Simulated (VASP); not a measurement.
# Ga2PtS4 (P6/mmm) in VASP: single point with PBE

Aim: the single point of Ga2PtS4 with PBE.

Everything below comes from runs of VASP 6.6.1. Logs are shortened: lines on timing, memory, paths and dates and some standing lists are left out, and cuts for length are marked.

### 1 The cell of the first run

Symmetry: P6/mmm, No. 191, hexagonal system. The conventional cell has a = 4.489 Å, b = 4.489 Å, c = 7.668 Å, α = 90.00°, β = 90.00°, γ = 120.00°. Within 3.6 Å of Ga (site symmetry -6m2) lie 3 Pt at 2.59 Å and 3 Ga at 2.59 Å and 6 S at 3.53 Å. Within 3.2 Å of Pt (site symmetry 6/mmm) lie 2 S at 2.39 Å and 6 Ga at 2.59 Å. S (site symmetry 6mm) has 1 Pt at 2.39 Å and 7 S at 2.88 to 2.97 Å within 3.2 Å. S (site symmetry -6m2) has 9 S at 2.59 to 2.97 Å within 3.4 Å.

The cell was generated, and may not be a known phase.

### 2 Single point, PBE

File INCAR:

```
SYSTEM = Ga2PtS4
PREC = Accurate
ENCUT = 500
EDIFF = 1E-6
ISMEAR = 0
SIGMA = 0.15
LREAL = .FALSE.
LASPH = .TRUE.
NELM = 120
ALGO = Normal
ISIF = 2
LWAVE = .FALSE.
LCHARG = .TRUE.
GGA = PE
LELF = .TRUE.
LVHAR = .TRUE.
NBANDS = 39
GGA_COMPAT = .FALSE.
```

File KPOINTS:

```
Automatic mesh
0
G
  3 3 2
  0 0 0
```

File POSCAR:

```
Ga2PtS4
1.0
    4.4889233751      0.0000000000      0.0000000000
   -2.2444616875      3.8875216785      0.0000000000
    0.0000000000      0.0000000000      7.6678873370
Ga Pt S
2 1 4
Direct
    0.3333333333      0.6666666667      0.5000000000
    0.6666666667      0.3333333333      0.5000000000
    0.0000000000      0.0000000000      0.5000000000
    0.0000000000      0.0000000000      0.8120678721
    0.0000000000      0.0000000000      0.1879321279
    0.3333333333      0.6666666667      0.0000000000
    0.6666666667      0.3333333333      0.0000000000
```

Potentials or basis: VASP PAW PBE potentials, release 64 (Ga_d, Pt, S).

Run with:

```console
cat potpaw_PBE.64/Ga_d/POTCAR potpaw_PBE.64/Pt/POTCAR potpaw_PBE.64/S/POTCAR > POTCAR
mpirun -np 1 vasp_std > vasp.out
```

OUTCAR:

```text
SYSTEM = Ga2PtS4
   PREC = Accurate
   ENCUT = 500
   EDIFF = 1E-6
   ISMEAR = 0
   LREAL = .FALSE.
   LASPH = .TRUE.
   NELM = 120
   ISIF = 2
   GGA = PE

 ion  position               nearest neighbor table
   1  0.333  0.667  0.500-   3 2.59   2 2.59   2 2.59   3 2.59   3 2.59   2 2.59
   2  0.667  0.333  0.500-   3 2.59   1 2.59   1 2.59   3 2.59   3 2.59   1 2.59
   3  0.000  0.000  0.500-   4 2.39   5 2.39   1 2.59   2 2.59   1 2.59   2 2.59   2 2.59   1 2.59

   4  0.000  0.000  0.812-   3 2.39
   5  0.000  0.000  0.188-   3 2.39
   6  0.333  0.667  0.000-   7 2.59   7 2.59   7 2.59
   7  0.667  0.333  0.000-   6 2.59   6 2.59   6 2.59

  LATTYP: Found a hexagonal cell.
 ALAT       =     4.4889233751
 C/A-ratio  =     1.7081796004

  Lattice vectors:

 A1 = (   4.4889233751,   0.0000000000,   0.0000000000)
 A2 = (  -2.2444616875,   3.8875216785,   0.0000000000)
 A3 = (   0.0000000000,   0.0000000000,   7.6678873370)

Analysis of symmetry for initial positions (statically):
=====================================================================
 Subroutine PRICEL returns:
 Original cell was already a primitive cell.

 Routine SETGRP: Setting up the symmetry group for a
 hexagonal supercell.

 Subroutine GETGRP returns: Found 24 space group operations
 (whereof 24 operations were pure point group operations)
 out of a pool of 24 trial point group operations.

The static configuration has the point symmetry D_6h.

Analysis of symmetry for dynamics (positions and initial velocities):
=====================================================================
 Subroutine PRICEL returns:
 Original cell was already a primitive cell.

 Routine SETGRP: Setting up the symmetry group for a
 hexagonal supercell.

 Subroutine GETGRP returns: Found 24 space group operations
 (whereof 24 operations were pure point group operations)
 out of a pool of 24 trial point group operations.

The dynamic configuration has the point symmetry D_6h.

 Subroutine INISYM returns: Found 24 space group operations
 (whereof 24 operations are pure point group operations),
 and found     1 'primitive' translations

----------------------------------------------------------------------------------------

                                     Primitive cell

  volume of cell :     133.8107

  direct lattice vectors                    reciprocal lattice vectors
     4.488923375  0.000000000  0.000000000     0.222770566  0.128616646  0.000000000
    -2.244461687  3.887521679  0.000000000     0.000000000  0.257233292  0.000000000
     0.000000000  0.000000000  7.667887337     0.000000000  0.000000000  0.130414018

  length of vectors
     4.488923375  4.488923375  7.667887337     0.257233292  0.257233292  0.130414018

  position of ions in fractional coordinates (direct lattice)
     0.333333333  0.666666667  0.500000000
     0.666666667  0.333333333  0.500000000
     0.000000000  0.000000000  0.500000000
     0.000000000  0.000000000  0.812067872
     0.000000000  0.000000000  0.187932128
     0.333333333  0.666666667  0.000000000
     0.666666667  0.333333333  0.000000000

  ion indices of the primitive-cell ions
   primitive index   ion index
                 1           1
                 2           2
                 3           3
                 4           4
                 5           5
                 6           6
                 7           7

----------------------------------------------------------------------------------------

 KPOINTS: Automatic mesh

Automatic generation of k-mesh.
 Grid dimensions read from file:
 generate k-points for:    3    3    2

 Generating k-lattice:

  Cartesian coordinates                     Fractional coordinates (reciprocal lattice)
     0.074256855  0.042872215  0.000000000     0.333333333 -0.000000000  0.000000000
     0.000000000  0.085744431  0.000000000     0.000000000  0.333333333  0.000000000
     0.000000000  0.000000000  0.065207009     0.000000000  0.000000000  0.500000000

  Length of vectors
     0.085744431  0.085744431  0.065207009

  Shift w.r.t. Gamma in fractional coordinates (k-lattice)
     0.000000000  0.000000000  0.000000000

 Subroutine IBZKPT returns following result:
 ===========================================

 Found      6 irreducible k-points:

 Following reciprocal coordinates:
            Coordinates               Weight
  0.000000  0.000000  0.000000      1.000000
  0.333333  0.000000  0.000000      6.000000
  0.333333  0.333333  0.000000      2.000000
  0.000000  0.000000  0.500000      1.000000
  0.333333  0.000000  0.500000      6.000000
  0.333333  0.333333  0.500000      2.000000
   k-points           NKPTS =      6   k-points in BZ     NKDIM =      6   number of bands    NBANDS=     39
   number of dos      NEDOS =    301   number of ions     NIONS =      7
   total plane-waves  NPLWV =  72576
   dimension x,y,z NGX =    36 NGY =   36 NGZ =   56
   dimension x,y,z NGXF=    72 NGYF=   72 NGZF=  112
   ions per type =               2   1   4
   NGX,Y,Z   is equivalent  to a cutoff of  13.33, 13.33, 12.14 a.u.
   NGXF,Y,Z  is equivalent  to a cutoff of  26.66, 26.66, 24.28 a.u.
 SYSTEM =  Ga2PtS4
   PREC   = accura    normal or accurate (medium, high low for compatibility)
   ISTART =      0    job   : 0-new  1-cont  2-samecut
   ICHARG =      2    charge: 1-file 2-atom 10-const
   ISPIN  =      1    spin polarized calculation?
   LNONCOLLINEAR =      F non collinear calculations
   LSORBIT =      F    spin-orbit coupling
   LASPH  =      T    aspherical Exc in radial PAW
   ENCUT  =  500.0 eV  36.75 Ry    6.06 a.u.   8.18  8.18 13.98*2*pi/ulx,y,z
   NELM   =    120;   NELMIN=  2; NELMDL= -5     # of ELM steps
   EDIFF  = 0.1E-05   stopping-criterion for ELM
   LREAL  =      F    real-space projection
   EDIFFG = 0.1E-04   stopping-criterion for IOM
   NSW    =      0    number of steps for IOM
   IBRION =     -1    ionic relax: 0-MD 1-quasi-New 2-CG
   NFREE  =      0    steps in history (QN), initial steepest desc. (CG)
   ISIF   =      2    stress and relaxation
   ISYM   =      2    0-nonsym 1-usesym 2-fastsym
   POTIM  = 0.5000    time-step for ionic-motion
   TEBEG  =    0.0;   TEEND  =   0.0 temperature during run
   PSTRESS=    0.0 pullay stress
   NELECT =      60.0000    total number of electrons
   NUPDOWN=      -1.0000    fix difference up-down
   EMIN   =  10.00;   EMAX   =-10.00  energy-range for DOS
   EFERMI =   0.00;   METHOD = LEGACY
   ISMEAR =     0;   SIGMA  =   0.15  broadening in eV -4-tet -1-fermi 0-gaus
   EFERMI_NEDOS =   21; number of points for ismear=-14 and -15
   IALGO  =     38    algorithm
   IMIX   =      4    mixing-type and parameters
     AMIX     =   0.40;   BMIX     =  1.00
     AMIX_MAG =   1.60;   BMIX_MAG =  1.00
  volume/ion in A,a.u.               =      19.12       129.00
  Fermi-wavevector in a.u.,A,eV,Ry     =   1.253031  2.367884 21.362312  1.570086
  Thomas-Fermi vector in A             =   2.386903
   LORBIT       =      0    0 simple, 1 ext, 2 COOP (PROOUT), +10 PAW based schemes
   GGA     = PE    functional components
   LHFCALC =     F    Hartree Fock is set to
   AEXX    =    0.0000 exact exchange contribution
   IVDW    =     0    specifies the selected vdW correction
   LEPSILON=     F    determine dielectric tensor
   LRPA    =     F    only Hartree local field effects (RPA)
 non-spin polarized calculation
 Gauss-broadening in eV      SIGMA  =   0.15
  energy-cutoff  :      500.00
  volume of cell :      133.81
 maximum number of plane-waves:      3417
 NGX is ok and might be reduce to    36

 number of electron      60.0000025 magnetization

 Free energy of the ion-electron system (eV)
  ---------------------------------------------------
  ext. energy  EPLUGINS =         0.00000000
  ---------------------------------------------------
  free energy    TOTEN  =       -25.35484497 eV

  energy without entropy =      -25.27046018  energy(sigma->0) =      -25.31265257

 E-fermi :   5.9007     XC(G=0): -10.4617

 val. band max:        5.8111182013   @ k =   0.3333   0.0000   0.0000
 cond. band min:       5.9538268528   @ k =   0.3333   0.3333   0.5000
 fundamental gap:      0.1427086514
 Fermi energy:         5.9007060066

 k-point     1 :       0.0000    0.0000    0.0000
  band No.  band energies     occupation
      1      -9.7332      2.00000
      2      -9.6214      2.00000
      3      -9.5405      2.00000
      4      -9.5405      2.00000
      5      -9.4519      2.00000
      6      -9.4519      2.00000
[... 31 lines left out ...]
     38       9.1337      0.00000
     39       9.3184      0.00000

 k-point     2 :       0.3333    0.0000    0.0000
  band No.  band energies     occupation
      1      -9.6711      2.00000
      2      -9.6137      2.00000
      3      -9.5634      2.00000
      4      -9.5585      2.00000
      5      -9.5253      2.00000
      6      -9.4064      2.00000
[... 31 lines left out ...]
     38      11.1942      0.00000
     39      12.7022      0.00000

 k-point     3 :       0.3333    0.3333    0.0000
  band No.  band energies     occupation
      1      -9.6885      2.00000
      2      -9.6353      2.00000
      3      -9.6353      2.00000
      4      -9.5786      2.00000
      5      -9.4679      2.00000
      6      -9.4679      2.00000
[... 31 lines left out ...]
     38      11.5356      0.00000
     39      11.5356      0.00000

 k-point     4 :       0.0000    0.0000    0.5000
  band No.  band energies     occupation
      1      -9.7323      2.00000
      2      -9.5705      2.00000
      3      -9.5405      2.00000
      4      -9.5405      2.00000
      5      -9.4519      2.00000
      6      -9.4519      2.00000
[... 31 lines left out ...]
     38       8.9279      0.00000
     39      11.4498      0.00000

 k-point     5 :       0.3333    0.0000    0.5000
  band No.  band energies     occupation
      1      -9.6704      2.00000
      2      -9.6136      2.00000
      3      -9.5634      2.00000
      4      -9.5585      2.00000
      5      -9.5263      2.00000
      6      -9.4062      2.00000
[... 31 lines left out ...]
     38      11.8845      0.00000
     39      12.7853      0.00000

 k-point     6 :       0.3333    0.3333    0.5000
  band No.  band energies     occupation
      1      -9.6882      2.00000
      2      -9.6352      2.00000
      3      -9.6352      2.00000
      4      -9.5796      2.00000
      5      -9.4680      2.00000
      6      -9.4680      2.00000
[... 31 lines left out ...]
     38      11.8782      0.00000
     39      12.1564      0.00000

------------------------ aborting loop because EDIFF is reached ----------------------------------------

  FORCE on cell =-STRESS in cart. coord.  units (eV):
  Direction    XX          YY          ZZ          XY          YZ          ZX
  --------------------------------------------------------------------------------------
  -------------------------------------------------------------------------------------
  Total        0.0318444      0.0318444      0.2399341      0.0000000      0.0000000      0.0000000
  in kB        0.3812875      0.3812875      2.8728429      0.0000000      0.0000000      0.0000000
  external PRESSURE =       1.2118059 kB  Pullay stress =       0.0000000 kB

 VOLUME and BASIS-vectors are now :
 -----------------------------------------------------------------------------
  energy-cutoff  :      500.00
  volume of cell :      133.81
      direct lattice vectors                 reciprocal lattice vectors
     4.488923375  0.000000000  0.000000000     0.222770566  0.128616646  0.000000000
    -2.244461687  3.887521679  0.000000000     0.000000000  0.257233292  0.000000000
     0.000000000  0.000000000  7.667887337     0.000000000  0.000000000  0.130414018

 POSITION                                       TOTAL-FORCE (eV/Angst)
 -----------------------------------------------------------------------------------
     -0.00000      2.59168      3.83394         0.000000      0.000000     -0.000000
      2.24446      1.29584      3.83394        -0.000000      0.000000      0.000000
      0.00000      0.00000      3.83394         0.000000      0.000000     -0.000000
      0.00000      0.00000      6.22684         0.000000      0.000000      0.032212
      0.00000      0.00000      1.44104         0.000000     -0.000000     -0.032212
     -0.00000      2.59168      0.00000        -0.000000     -0.000000     -0.000000
      2.24446      1.29584      0.00000         0.000000      0.000000      0.000000
 -----------------------------------------------------------------------------------
    total drift:                                0.000000      0.000000     -0.000000

  FREE ENERGIE OF THE ION-ELECTRON SYSTEM (eV)
  ---------------------------------------------------
  free  energy   TOTEN  =       -25.3548449686 eV

  energy  without entropy=      -25.2704601799  energy(sigma->0) =      -25.31265257
```

Wall time 90 s (1 thread of Intel Xeon 8481C, shared host); peak memory 0.26 GiB.

What came out:

```yaml
Free_energy: -25.3548 eV
Pressure: 0.1 GPa
Largest_force: 0.032 eV/Å
Band_gap_on_the_k_mesh: zero (bands 30 and 31 overlap by 0.16 eV)
```

Forces on the atoms (eV/Å):
```
Ga   0.000  0.000  0.000
Ga   0.000  0.000  0.000
Pt   0.000  0.000  0.000
S    0.000  0.000  0.032
S    0.000  0.000 -0.032
S    0.000  0.000  0.000
S    0.000  0.000  0.000
```

Stress tensor (GPa, compression positive):
```
0.04 0.00 0.00
0.00 0.04 0.00
0.00 0.00 0.29
```

Caveat: the k points lie up to 0.54 Å⁻¹ apart; spin-orbit coupling is left out, which moves the levels of the heavy elements.

The gap in the log of VASP goes by the Fermi energy; the results here count the filled bands.